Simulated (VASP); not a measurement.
AcP: single point with PBE

The system is AcP.

```xyz
2
Lattice="3.7182 0.0000 0.0000 0.0000 3.7182 0.0000 0.0000 0.0000 3.7182" Properties=species:S:1:pos:R:3 pbc="T T T"
Ac    0.0000    0.0000    0.0000
P     1.8591    1.8591    1.8591
```

```yaml
Program: VASP 6.6.1
Task: single point
Functional: PBE
Potentials_or_basis: VASP PAW PBE potentials, release 64 (Ac, P)
Cutoff: 500 eV
k_mesh: 10 × 10 × 10
Occupations: gaussian, width 0.05 eV
Spin: no spin polarisation
```

* Pressure: 2.9 GPa
* Band gap on the k mesh: zero (bands 8 and 9 overlap by 0.40 eV)

Levels at points of the mesh, in eV from the Fermi level:
```tsv
k point	band 5	band 6	band 7	band 8	band 9	band 10	band 11	band 12
(0.00, 0.00, 0.00)	-10.17	-0.69	-0.69	0.21	0.21	0.21	3.64	5.08
(0.50, 0.00, 0.00)	-8.18	-4.34	-0.92	-0.92	0.51	2.66	4.59	4.84
(0.50, 0.50, 0.00)	-9.16	-1.54	-1.54	-0.08	0.19	2.77	2.77	2.93
(0.50, 0.50, 0.50)	-8.21	-3.91	-3.91	-3.91	5.12	5.12	5.12	6.40
```

Wall time 63 s on 1 thread of Intel Xeon 8259CL (shared host), peak memory 0.2 GiB.

Caveat: spin-orbit coupling is left out, which moves the levels of the heavy elements.
